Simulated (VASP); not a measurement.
Here is a VASP 6.6.1 calculation.

The input INCAR:

```
ALGO = Normal ; EDIFF = 1E-6
ENCUT = 520 ; GGA = PE
ISIF = 2 ; ISMEAR = -1
LASPH = T ; LCHARG = T
LELF = T ; LREAL = F
LVHAR = T ; LWAVE = F
NBANDS = 28 ; NELM = 100
PREC = Accurate ; SIGMA = 0.1
```

Contents of KPOINTS:

```
k-points
0
Gamma
  9 9 3
```

File POSCAR:

```
Sr
1.0
    4.2696563184      0.0000000000      0.0000000000
   -2.1348281592      3.6976308372      0.0000000000
    0.0000000000      0.0000000000     13.9730561010
Sr
4
Direct
    0.0000000000      0.0000000000      0.0000000000
    1.0000000000      1.0000000000      0.5000000000
    0.3333333333      0.6666666667      0.2500000000
    0.6666666667      0.3333333333      0.7500000000
```

Potentials or basis: VASP PAW PBE potentials, release 64 (Sr_sv).

Command:

```sh
$ cat potpaw_PBE.64/Sr_sv/POTCAR > POTCAR
$ mpirun -np 1 vasp_std > vasp.out
```

Question: Predict the band gap on the k mesh.

Answer: Zero (bands 20 and 21 overlap by 0.16 eV).

Question: What does it give for the pressure?

Answer: 0.0 GPa.

Cost: the PBE single point behind this (4 atoms in its input) needed 2.4 min (wall time) on one MPI rank of virtual AMD Turin. The host was shared, so the time is rough.
